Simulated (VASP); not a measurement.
# Ga8HN8 (a cell with a defect) in VASP: single point with PBE

Aim: the single point of Ga8HN8 (a cell with a defect) with PBE.

Program: VASP 6.6.1. These are calculated values, not measurements. Logs are shortened: lines on timing, memory, paths and dates and some standing lists are left out, and cuts for length are marked.

### 1 The cell of the first run

The cell holds a defect, 17 atoms: a = 6.433 Å, b = 6.433 Å, c = 6.433 Å, α = 60.00°, β = 60.00°, γ = 60.00°.

### 2 Single point, PBE

INCAR

```
  PREC = Accurate
  ENCUT = 520
  EDIFF = 1E-6
  ISMEAR = 0
  SIGMA = 0.02
  LREAL = Auto
  LASPH = True
  NELM = 100
  ALGO = Normal
  ISIF = 2
  LWAVE = False
  LCHARG = False
  GGA = PE
  NELECT = 144.0
  NBANDS = 86
```

KPOINTS

```
regular mesh
0
Gamma
  3 3 3
```

POSCAR

```
Ga8HN8
1.0
    4.5484769843      0.0000000000      4.5484769843
    0.0000000000     -4.5484769843      4.5484769843
    4.5484769843     -4.5484769843      0.0000000000
Ga N H
8 8 1
Direct
    0.0151928877      0.4970928748      0.4960463706
    0.0076391504      0.0076303563      0.4901670400
    0.5031855735      0.5031763397      0.4880411636
    0.4971019987      0.0151835439      0.4960462607
    0.0035999962      0.4988802863      0.9930314071
    0.0015932806      0.0015840467      0.9972731566
    0.4752294026      0.4752201687      1.0339667577
    0.4988893003      0.0035909822      0.9930314071
    0.1135527346      0.6267258271      0.1277471562
    0.1275731420      0.1275639081      0.1175713325
    0.6265293877      0.6265201539      0.1127121236
    0.6267350610      0.1135437206      0.1277469364
    0.1359657314      0.6322907668      0.6172692551
    0.1276697677      0.1276607537      0.6235682867
    0.6392925610      0.6392837669      0.6499561304
    0.6323001105      0.1359566075      0.6172691452
    0.6779871616      0.6779783674      0.7685834208
```

Potentials or basis: VASP PAW PBE potentials, release 64 (Ga_d, N, H).

On the command line:

```bash
> cat potpaw_PBE.64/Ga_d/POTCAR potpaw_PBE.64/N/POTCAR potpaw_PBE.64/H/POTCAR > POTCAR
> mpirun -np 1 vasp_std > vasp.out
```

OUTCAR:

```text
PREC = Accurate
   ENCUT = 520
   EDIFF = 1E-6
   ISMEAR = 0
   LREAL = Auto
   LASPH = True
   NELM = 100
   ISIF = 2
   GGA = PE
   NELECT = 144.0

 ion  position               nearest neighbor table
   1  0.015  0.497  0.496-   9 1.94  14 1.94  13 1.98  15 1.99
   2  0.008  0.008  0.490-  10 1.96  14 1.96  16 1.97  13 1.97
   3  0.503  0.503  0.488-  16 1.93  13 1.93  11 1.97  15 2.28
   4  0.497  0.015  0.496-  12 1.94  14 1.94  16 1.98  15 1.99
   5  0.004  0.499  0.993-  10 1.95   9 1.96  13 1.98  11 1.98
   6  0.002  0.002  0.997-  10 1.96  14 1.96  12 1.97   9 1.97
   7  0.475  0.475  0.034-  17 1.89  12 1.91   9 1.91  11 2.02  15 2.06
   8  0.499  0.004  0.993-  10 1.95  12 1.96  16 1.98  11 1.98
   9  0.114  0.627  0.128-   7 1.91   1 1.94   5 1.96   6 1.97
  10  0.128  0.128  0.118-   8 1.95   5 1.95   6 1.96   2 1.96
  11  0.627  0.627  0.113-   3 1.97   5 1.98   8 1.98   7 2.02
  12  0.627  0.114  0.128-   7 1.91   4 1.94   8 1.96   6 1.97
  13  0.136  0.632  0.617-   3 1.93   2 1.97   5 1.98   1 1.98
  14  0.128  0.128  0.624-   1 1.94   4 1.94   2 1.96   6 1.96
  15  0.639  0.639  0.650-  17 1.07   4 1.99   1 1.99   7 2.06   3 2.28
  16  0.632  0.136  0.617-   3 1.93   2 1.97   8 1.98   4 1.98
  17  0.678  0.678  0.769-  15 1.07   7 1.89

  LATTYP: Found a face centered cubic cell.
 ALAT       =     9.0969539686

  Lattice vectors:

 A1 = (   4.5484769843,   0.0000000000,   4.5484769843)
 A2 = (   0.0000000000,  -4.5484769843,   4.5484769843)
 A3 = (   4.5484769843,  -4.5484769843,   0.0000000000)

Analysis of symmetry for initial positions (statically):
=====================================================================
 Subroutine PRICEL returns:
 Original cell was already a primitive cell.

 Routine SETGRP: Setting up the symmetry group for a
 face centered cubic supercell.

 Subroutine GETGRP returns: Found  2 space group operations
 (whereof  1 operations were pure point group operations)
 out of a pool of 48 trial point group operations.

The static configuration has the point symmetry C_1 .
 The point group associated with its full space group is C_1h.

Analysis of symmetry for dynamics (positions and initial velocities):
=====================================================================
 Subroutine PRICEL returns:
 Original cell was already a primitive cell.

 Routine SETGRP: Setting up the symmetry group for a
 face centered cubic supercell.

 Subroutine GETGRP returns: Found  2 space group operations
 (whereof  1 operations were pure point group operations)
 out of a pool of 48 trial point group operations.

The dynamic configuration has the point symmetry C_1 .
 The point group associated with its full space group is C_1h.

 Subroutine INISYM returns: Found  2 space group operations
 (whereof  1 operations are pure point group operations),
 and found     1 'primitive' translations

----------------------------------------------------------------------------------------

                                     Primitive cell

  volume of cell :     188.2036

  direct lattice vectors                    reciprocal lattice vectors
     4.548476984  0.000000000  4.548476984     0.109926906  0.109926906  0.109926906
     0.000000000 -4.548476984  4.548476984    -0.109926906 -0.109926906  0.109926906
     4.548476984 -4.548476984  0.000000000     0.109926906 -0.109926906 -0.109926906

  length of vectors
     6.432517839  6.432517839  6.432517839     0.190398986  0.190398986  0.190398986

  position of ions in fractional coordinates (direct lattice)
     0.015192888  0.497092875  0.496046371
     0.007639150  0.007630356  0.490167040
     0.503185573  0.503176340  0.488041164
     0.497101999  0.015183544  0.496046261
     0.003599996  0.498880286  0.993031407
     0.001593281  0.001584047  0.997273157
[... 9 lines left out ...]
     0.632300110  0.135956607  0.617269145
     0.677987162  0.677978367  0.768583421

  ion indices of the primitive-cell ions
   primitive index   ion index
                 1           1
                 2           2
                 3           3
                 4           4
                 5           5
                 6           6
[... 9 lines left out ...]
                16          16
                17          17

----------------------------------------------------------------------------------------

 KPOINTS: regular mesh

Automatic generation of k-mesh.
 Grid dimensions read from file:
 generate k-points for:    3    3    3

 Generating k-lattice:

  Cartesian coordinates                     Fractional coordinates (reciprocal lattice)
     0.036642302  0.036642302  0.036642302     0.333333333  0.000000000  0.000000000
    -0.036642302 -0.036642302  0.036642302     0.000000000  0.333333333  0.000000000
     0.036642302 -0.036642302 -0.036642302     0.000000000  0.000000000  0.333333333

  Length of vectors
     0.063466329  0.063466329  0.063466329

  Shift w.r.t. Gamma in fractional coordinates (k-lattice)
     0.000000000  0.000000000  0.000000000

 Subroutine IBZKPT returns following result:
 ===========================================

 Found     10 irreducible k-points:

 Following reciprocal coordinates:
            Coordinates               Weight
  0.000000  0.000000  0.000000      1.000000
  0.333333  0.000000  0.000000      4.000000
  0.000000  0.000000  0.333333      2.000000
  0.333333  0.333333  0.333333      2.000000
  0.333333  0.333333  0.000000      2.000000
  0.000000  0.333333  0.333333      4.000000
 -0.333333  0.333333  0.000000      2.000000
  0.000000 -0.333333  0.333333      4.000000
  0.333333  0.333333 -0.333333      2.000000
 -0.333333  0.333333 -0.333333      4.000000
   k-points           NKPTS =     10   k-points in BZ     NKDIM =     10   number of bands    NBANDS=     86
   number of dos      NEDOS =    301   number of ions     NIONS =     17
   total plane-waves  NPLWV = 110592
   dimension x,y,z NGX =    48 NGY =   48 NGZ =   48
   dimension x,y,z NGXF=    96 NGYF=   96 NGZF=   96
   ions per type =               8   8   1
   NGX,Y,Z   is equivalent  to a cutoff of  12.41, 12.41, 12.41 a.u.
   NGXF,Y,Z  is equivalent  to a cutoff of  24.81, 24.81, 24.81 a.u.
 SYSTEM =  unknown system
   PREC   = accura    normal or accurate (medium, high low for compatibility)
   ISTART =      0    job   : 0-new  1-cont  2-samecut
   ICHARG =      2    charge: 1-file 2-atom 10-const
   ISPIN  =      1    spin polarized calculation?
   LNONCOLLINEAR =      F non collinear calculations
   LSORBIT =      F    spin-orbit coupling
   LASPH  =      T    aspherical Exc in radial PAW
   ENCUT  =  520.0 eV  38.22 Ry    6.18 a.u.  11.96 11.96 11.96*2*pi/ulx,y,z
   NELM   =    100;   NELMIN=  2; NELMDL= -5     # of ELM steps
   EDIFF  = 0.1E-05   stopping-criterion for ELM
   LREAL  =      T    real-space projection
   EDIFFG = 0.1E-04   stopping-criterion for IOM
   NSW    =      0    number of steps for IOM
   IBRION =     -1    ionic relax: 0-MD 1-quasi-New 2-CG
   NFREE  =      0    steps in history (QN), initial steepest desc. (CG)
   ISIF   =      2    stress and relaxation
   ISYM   =      2    0-nonsym 1-usesym 2-fastsym
   POTIM  = 0.5000    time-step for ionic-motion
   TEBEG  =    0.0;   TEEND  =   0.0 temperature during run
   PSTRESS=    0.0 pullay stress
   NELECT =     144.0000    total number of electrons
   NUPDOWN=      -1.0000    fix difference up-down
   EMIN   =  10.00;   EMAX   =-10.00  energy-range for DOS
   EFERMI =   0.00;   METHOD = LEGACY
   ISMEAR =     0;   SIGMA  =   0.02  broadening in eV -4-tet -1-fermi 0-gaus
   EFERMI_NEDOS =   21; number of points for ismear=-14 and -15
   IALGO  =     38    algorithm
   IMIX   =      4    mixing-type and parameters
     AMIX     =   0.40;   BMIX     =  1.00
     AMIX_MAG =   1.60;   BMIX_MAG =  1.00
  volume/ion in A,a.u.               =      11.07        74.71
  Fermi-wavevector in a.u.,A,eV,Ry     =   1.497337  2.829557 30.504523  2.242019
  Thomas-Fermi vector in A             =   2.609238
   LORBIT       =      0    0 simple, 1 ext, 2 COOP (PROOUT), +10 PAW based schemes
   GGA     = PE    functional components
   LHFCALC =     F    Hartree Fock is set to
   AEXX    =    0.0000 exact exchange contribution
   IVDW    =     0    specifies the selected vdW correction
   LEPSILON=     F    determine dielectric tensor
   LRPA    =     F    only Hartree local field effects (RPA)
 non-spin polarized calculation
 Gauss-broadening in eV      SIGMA  =   0.02
  energy-cutoff  :      520.00
  volume of cell :      188.20
 maximum number of plane-waves:      5066
   NGX = 23   NGY = 23   NGZ = 23

 number of electron     144.0000016 magnetization

 Free energy of the ion-electron system (eV)
  ---------------------------------------------------
  ext. energy  EPLUGINS =         0.00000000
  ---------------------------------------------------
  free energy    TOTEN  =      -105.52238200 eV

  energy without entropy =     -105.52238200  energy(sigma->0) =     -105.52238200

 E-fermi :   5.1334     XC(G=0): -11.5082

 val. band max:        5.0068124958   @ k =   0.0000   0.0000   0.0000
 cond. band min:       6.5010737393   @ k =   0.0000   0.0000   0.0000
 fundamental gap:      1.4942612436
 Fermi energy:         5.1333740663

 k-point     1 :       0.0000    0.0000    0.0000
  band No.  band energies     occupation
      1     -11.4292      2.00000
      2     -10.3589      2.00000
      3      -9.9395      2.00000
      4      -9.9252      2.00000
      5      -9.8163      2.00000
      6      -9.7457      2.00000
[... 76 lines left out ...]
     83      11.7760      0.00000
     84      13.3362      0.00000

 k-point     2 :       0.3333    0.0000    0.0000
  band No.  band energies     occupation
      1     -11.3256      2.00000
      2     -10.2628      2.00000
      3      -9.9963      2.00000
      4      -9.8709      2.00000
      5      -9.7949      2.00000
      6      -9.7617      2.00000
[... 685 lines left out ...]
     83      12.4365      0.00000
     84      12.5794      0.00000

 k-point    10 :      -0.3333    0.3333   -0.3333
  band No.  band energies     occupation
      1     -11.2638      2.00000
      2     -10.1094      2.00000
      3      -9.9869      2.00000
      4      -9.9470      2.00000
      5      -9.8241      2.00000
      6      -9.7483      2.00000
[... 76 lines left out ...]
     83      12.4057      0.00000
     84      12.5758      0.00000
 [bands above 84 left out]

------------------------ aborting loop because EDIFF is reached ----------------------------------------

  FORCE on cell =-STRESS in cart. coord.  units (eV):
  Direction    XX          YY          ZZ          XY          YZ          ZX
  --------------------------------------------------------------------------------------
  -------------------------------------------------------------------------------------
  Total       -6.7390820     -6.7390820     -5.3010967      2.0411216      1.3851295     -1.3851294
  in kB      -57.3697981    -57.3697981    -45.1282310     17.3760661     11.7916061    -11.7916051
  external PRESSURE =     -53.2892757 kB  Pullay stress =       0.0000000 kB

 VOLUME and BASIS-vectors are now :
 -----------------------------------------------------------------------------
  energy-cutoff  :      520.00
  volume of cell :      188.20
      direct lattice vectors                 reciprocal lattice vectors
     4.548476984  0.000000000  4.548476984     0.109926906  0.109926906  0.109926906
     0.000000000 -4.548476984  4.548476984    -0.109926906 -0.109926906  0.109926906
     4.548476984 -4.548476984  0.000000000     0.109926906 -0.109926906 -0.109926906

 POSITION                                       TOTAL-FORCE (eV/Angst)
 -----------------------------------------------------------------------------------
      2.32536     -4.51727      2.33012         0.022571      0.087645      0.031781
      2.26426     -2.26422      0.06945        -0.005453      0.005453     -0.026699
      4.50857     -4.50853      4.57741        -0.076117      0.076117     -0.135768
      4.51731     -2.32532      2.33012        -0.087645     -0.022571      0.031781
      4.53315     -6.78593      2.28552         0.010342     -0.061629     -0.062151
      4.54332     -4.54328      0.01445         0.014985     -0.014985     -0.011325
[... 9 lines left out ...]
      5.68364     -3.42603      3.49440         0.068672     -0.032673     -0.074542
      6.57969     -6.57965      6.16758        -0.532573      0.532573      0.276074
 -----------------------------------------------------------------------------------
    total drift:                               -0.005248     -0.004276     -0.002049

  FREE ENERGIE OF THE ION-ELECTRON SYSTEM (eV)
  ---------------------------------------------------
  free  energy   TOTEN  =      -105.5223820011 eV

  energy  without entropy=     -105.5223820011  energy(sigma->0) =     -105.52238200
```

Run time: 6.8 min. Hardware: 1 thread of Intel Xeon Platinum 8488C (Sapphire Rapids), shared host; peak memory 0.38 GiB.

What came out:

```yaml
Free_energy: -105.5224 eV
Largest_force: 0.802 eV/Å
```

Forces on the atoms (eV/Å):
```
Ga   0.023  0.088  0.032
Ga  -0.005  0.005 -0.027
Ga  -0.076  0.076 -0.136
Ga  -0.088 -0.023  0.032
Ga   0.010 -0.062 -0.062
Ga   0.015 -0.015 -0.011
Ga   0.130 -0.130  0.090
Ga   0.062 -0.010 -0.062
N    0.023  0.020  0.053
N    0.021 -0.021 -0.028
N    0.315 -0.315 -0.167
N   -0.020 -0.023  0.053
N    0.033 -0.069 -0.075
N   -0.003  0.003 -0.001
N    0.024 -0.024  0.107
N    0.069 -0.033 -0.075
H   -0.533  0.533  0.276
```

Caveat: the cell carries a net charge on a neutralising background, which shifts energy and pressure; the cell is charged against a uniform background, so pressure and absolute levels hang on convention.
